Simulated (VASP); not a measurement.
# As4Se (P-3m1) in VASP: further runs, part 2 of 2

VASP 6.6.1. The steps go on from the part before.

### 3 Single point, PBE

This run uses another cell than the first one, of 21.73 Å³/atom.

INCAR reads:

```
PREC = Accurate
ENCUT = 500
EDIFF = 1E-6
ISMEAR = 0
SIGMA = 0.1
LREAL = F
LASPH = T
NELM = 120
ALGO = Normal
ISIF = 2
LWAVE = F
LCHARG = F
GGA = PE
NBANDS = 21
GGA_COMPAT = F
```

KPOINTS reads:

```
Automatic mesh
0
Gamma
  6 6 2
```

POSCAR reads:

```
As4Se
1.0
    3.8193146812      0.0000000000      0.0000000000
   -1.9096573406      3.3076235389      0.0000000000
    0.0000000000      0.0000000000      8.6015026069
As Se
4 1
Direct
    0.3333333333      0.6666666667      0.7909444350
    0.3333333333      0.6666666667      0.3717738952
    0.6666666667      0.3333333333      0.2090555650
    0.6666666667      0.3333333333      0.6282261048
    0.0000000000      0.0000000000      0.0000000000
```

Potentials or basis: VASP PAW PBE potentials, release 64 (As, Se).

Run with:

```bash
cat potpaw_PBE.64/As/POTCAR potpaw_PBE.64/Se/POTCAR > POTCAR
mpirun -np 1 vasp_std > vasp.out
```

OUTCAR:

```text
PREC = Accurate
   ENCUT = 500
   EDIFF = 1E-6
   ISMEAR = 0
   LREAL = F
   LASPH = T
   NELM = 120
   ISIF = 2
   GGA = PE

 ion  position               nearest neighbor table
   1  0.333  0.667  0.791-   4 2.61   4 2.61   4 2.61   5 2.85   5 2.85   5 2.85
   2  0.333  0.667  0.372-   3 2.61   3 2.61   3 2.61
   3  0.667  0.333  0.209-   2 2.61   2 2.61   2 2.61   5 2.85   5 2.85   5 2.85
   4  0.667  0.333  0.628-   1 2.61   1 2.61   1 2.61
   5  0.000  0.000  0.000-   1 2.85   3 2.85   1 2.85   3 2.85   3 2.85   1 2.85

  LATTYP: Found a hexagonal cell.
 ALAT       =     3.8193146812
 C/A-ratio  =     2.2521062874

  Lattice vectors:

 A1 = (   3.8193146812,   0.0000000000,   0.0000000000)
 A2 = (  -1.9096573406,   3.3076235389,   0.0000000000)
 A3 = (   0.0000000000,   0.0000000000,   8.6015026069)

Analysis of symmetry for initial positions (statically):
=====================================================================
 Subroutine PRICEL returns:
 Original cell was already a primitive cell.

[... 162 lines left out ...]

  energy without entropy =      -21.51214498  energy(sigma->0) =      -21.52131159

 E-fermi :   4.8478     XC(G=0):  -9.9924

 val. band max:        4.8312035964   @ k =   0.1667   0.1667   0.5000
 cond. band min:       4.8583431481   @ k =   0.0000   0.0000   0.5000
 fundamental gap:      0.0271395518
 Fermi energy:         4.8477599343

 k-point     1 :       0.0000    0.0000    0.0000
  band No.  band energies     occupation
      1      -9.9664      2.00000
      2      -8.4065      2.00000
      3      -7.8286      2.00000
      4      -3.0054      2.00000
      5      -2.6771      2.00000
      6       2.9637      2.00000
[... 325 lines left out ...]
     20      10.5346      0.00000
     21      12.5900      0.00000

------------------------ aborting loop because EDIFF is reached ----------------------------------------

  FORCE on cell =-STRESS in cart. coord.  units (eV):
  Direction    XX          YY          ZZ          XY          YZ          ZX
  --------------------------------------------------------------------------------------
  -------------------------------------------------------------------------------------
  Total        0.0444609      0.0444609     -0.0228376      0.0000000     -0.0000000      0.0000000
  in kB        0.6555611      0.6555611     -0.3367327      0.0000000     -0.0000000      0.0000000
  external PRESSURE =       0.3247965 kB  Pullay stress =       0.0000000 kB

 VOLUME and BASIS-vectors are now :
 -----------------------------------------------------------------------------
  energy-cutoff  :      500.00
  volume of cell :      108.66
      direct lattice vectors                 reciprocal lattice vectors
     3.819314681  0.000000000  0.000000000     0.261827077  0.151165934  0.000000000
    -1.909657341  3.307623539  0.000000000     0.000000000  0.302331867  0.000000000
     0.000000000  0.000000000  8.601502607     0.000000000  0.000000000  0.116258757

 POSITION                                       TOTAL-FORCE (eV/Angst)
 -----------------------------------------------------------------------------------
     -0.00000      2.20508      6.80331        -0.000000     -0.000000      0.132105
     -0.00000      2.20508      3.19781        -0.000000      0.000000      0.036012
      1.90966      1.10254      1.79819         0.000000      0.000000     -0.132105
      1.90966      1.10254      5.40369        -0.000000      0.000000     -0.036012
      0.00000      0.00000      0.00000         0.000000      0.000000     -0.000000
 -----------------------------------------------------------------------------------
    total drift:                                0.000000     -0.000000      0.000000

  FREE ENERGIE OF THE ION-ELECTRON SYSTEM (eV)
  ---------------------------------------------------
  free  energy   TOTEN  =       -21.5304782043 eV

  energy  without entropy=      -21.5121449828  energy(sigma->0) =      -21.52131159
```

OSZICAR:

```text
N       E                     dE             d eps       ncg     rms          rms(c)
DAV:   1     0.930232921363E+02    0.93023E+02   -0.10381E+04   588   0.102E+03
DAV:   2    -0.144203589288E+02   -0.10744E+03   -0.10420E+03   761   0.158E+02
DAV:   3    -0.214664648435E+02   -0.70461E+01   -0.68587E+01   729   0.391E+01
DAV:   4    -0.215650350780E+02   -0.98570E-01   -0.97960E-01   669   0.464E+00
DAV:   5    -0.215657219690E+02   -0.68689E-03   -0.68681E-03   707   0.381E-01    0.511E+00
DAV:   6    -0.215298876987E+02    0.35834E-01   -0.75239E-02   679   0.138E+00    0.310E+00
DAV:   7    -0.215303301405E+02   -0.44244E-03   -0.47249E-02   668   0.112E+00    0.363E-01
DAV:   8    -0.215301999324E+02    0.13021E-03   -0.36960E-03   648   0.331E-01    0.115E-01
DAV:   9    -0.215303782015E+02   -0.17827E-03   -0.54668E-04   678   0.119E-01    0.604E-02
DAV:  10    -0.215304656939E+02   -0.87492E-04   -0.11500E-04   675   0.640E-02    0.167E-02
DAV:  11    -0.215304775091E+02   -0.11815E-04   -0.28297E-05   648   0.317E-02    0.466E-03
DAV:  12    -0.215304782043E+02   -0.69529E-06   -0.34444E-06   645   0.109E-02
   1 F= -.21530478E+02 E0= -.21521312E+02  d E =-.183332E-01
```

stdout:

```text
POSCAR found type information on POSCAR AsSe
 POSCAR found :  2 types and       5 ions
 scaLAPACK will be used
 LDA part: xc-table for (Slater+PW92), standard interpolation
 POSCAR, INCAR and KPOINTS ok, starting setup
 FFT: planning ... GRIDC
 FFT: planning ... GRID_SOFT
 FFT: planning ... GRID
 WAVECAR not read
 entering main loop
```

Run time: 23 s. Hardware: 1 thread of Intel Xeon 8481C, shared host; peak memory 0.22 GiB.

What came out:

```yaml
Free_energy: -21.5305 eV
Pressure: 0.0 GPa
Largest_force: 0.132 eV/Å
Band_gap_on_the_k_mesh: zero (bands 13 and 14 overlap by 1.97 eV)
```

Forces in eV/Å, atoms in the order of the input:
```
As   0.000  0.000  0.132
As   0.000  0.000  0.036
As   0.000  0.000 -0.132
As   0.000  0.000 -0.036
Se   0.000  0.000  0.000
```

Stress tensor (GPa, compression positive):
```
 0.07  0.00  0.00
 0.00  0.07  0.00
 0.00  0.00 -0.03
```

Levels at points of the mesh, in eV from the Fermi level:
```csv
k point,band 9,band 10,band 11,band 12,band 13,band 14,band 15,band 16,band 17,band 18
"(0.00, 0.00, 0.00)",-1.56,-1.56,-1.26,-0.37,-0.37,0.85,1.60,1.60,1.64,2.73
"(0.50, 0.00, 0.00)",-3.49,-2.44,-2.44,-2.03,-1.34,0.41,0.86,3.53,3.57,3.78
"(0.00, 0.00, 0.50)",-1.05,-1.05,-0.88,-0.88,-0.67,0.01,1.88,1.88,2.62,2.69
"(0.50, 0.00, 0.50)",-3.51,-3.10,-1.56,-1.26,-0.50,0.06,1.50,1.92,3.03,3.07
```

Caveat: the k points lie up to 0.37 Å⁻¹ apart, too coarse for converged energies and pressures of a metal.

The gap in the log of VASP goes by the Fermi energy; the results here count the filled bands.